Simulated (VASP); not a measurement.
A run of VASP 6.6.1 is set up as follows.

The input POSCAR:

```
SrTe
1.0
    0.0000000000      3.6689593246      3.6689593246
    3.6689593246      0.0000000000      3.6689593246
    3.6689593246      3.6689593246      0.0000000000
Sr Te
1 1
Direct
    0.0000000000      0.0000000000      0.0000000000
    0.2500000000      0.2500000000      0.2500000000
```

Contents of INCAR.step1:

```
PREC     = Accurate       # precision mode
ENCUT    = 550            # plane-wave cutoff, eV
ISMEAR   = 0              # smearing method
SIGMA    = 0.01           # smearing width, eV
LREAL    = False          # projectors in reciprocal space
LASPH    = True           # aspherical terms in the spheres
NELM     = 120            # most SCF steps
NBANDS   = 15             # bands
GGA      = PE             # functional
ALGO     = Normal         # electronic algorithm
EDIFF    = 1E-5           # SCF threshold, eV
LWAVE    = True           # write WAVECAR
LCHARG   = False          # write CHGCAR
GGA_COMPAT= False
```

File INCAR.step2:

```
PREC     = Accurate       # precision mode
ENCUT    = 550            # plane-wave cutoff, eV
EDIFF    = 1E-6           # SCF threshold, eV
ISMEAR   = 0              # smearing method
SIGMA    = 0.01           # smearing width, eV
LREAL    = False          # projectors in reciprocal space
LASPH    = True           # aspherical terms in the spheres
NELM     = 120            # most SCF steps
ALGO     = Normal         # electronic algorithm
ISIF     = 2              # what is computed and relaxed
LWAVE    = False          # write WAVECAR
LCHARG   = False          # write CHGCAR
METAGGA  = R2SCAN         # meta-GGA
LMIXTAU  = True         
NBANDS   = 15             # bands
ISTART   = 1            
GGA_COMPAT= False
```

The input KPOINTS:

```
regular mesh
0
Gamma
  6 6 6
```

Potentials or basis: VASP PAW PBE potentials, release 64 (Sr_sv, Te).

The run is started by

```sh
$ cat potpaw_PBE.64/Sr_sv/POTCAR potpaw_PBE.64/Te/POTCAR > POTCAR
$ cp INCAR.step1 INCAR
$ mpirun -np 1 vasp_std > vasp.out
$ cp INCAR.step2 INCAR
$ mpirun -np 1 vasp_std > vasp.out
```

Task: Estimate the band gap on the k mesh.

Result: 3.34 eV (least direct gap 3.43 eV).

Task: What does it give for the pressure?

Result: 1.2 GPa.

Caveat: the cell differs from its parent crystal (strain -1.5%); the PAW data sets were made with another functional, which shifts forces and pressure a little; spin-orbit coupling is left out, which moves the levels of the heavy elements. A k mesh can miss the band edges.

The r2SCAN single point behind this (2 atoms in its input) took 2 min (wall time) on one MPI rank of Intel Xeon Platinum 8559C (Emerald Rapids). The host was shared, so the time is rough.
